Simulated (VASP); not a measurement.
System: SiO2, a slab with vacuum.

```xyz
3
Lattice="2.5990 0.0000 0.0000 -1.2995 2.2508 0.0000 0.0000 0.0000 28.1291" Properties=species:S:1:pos:R:3 pbc="T T T"
Si    0.0000    1.5005    9.0000
O     1.2995    0.7503   10.0700
O     1.2995    0.7503    7.9300
```

Base run:

```yaml
Program: VASP 6.6.1
Functional: PBE
Potentials_or_basis: VASP PAW PBE potentials, release 64 (Si, O)
Cutoff: 520 eV
k_mesh: 12 × 12 × 1
Occupations: fermi-dirac, width 0.02 eV
Spin: no spin polarisation
```

Its results: band gap on the k mesh 3.46 eV (least direct gap 4.12 eV); largest force 0.777 eV/Å.

The run is repeated on the same cell with these changes: functional from PBE to r2SCAN; occupations from fermi-dirac, width 0.02 eV to gaussian, width 0.01 eV. What comes out?

Band gap on the k mesh 4.22 eV (least direct gap 4.89 eV); largest force 0.046 eV/Å.

Caveats: the PAW data sets were made with another functional, which shifts forces and pressure a little (at least some runs).

A k mesh can miss the band edges.

Wall-clock times with 3 atoms in the input: PBE single point, 83 s; r2SCAN single point, 9.1 min. They ran on one MPI rank of Intel Xeon Platinum 8259CL (Skylake/Cascade Lake). Launch command: `mpirun -np 1 vasp_std > vasp.out`. This isn't a like-for-like benchmark. The hosts were shared, so the times are rough.
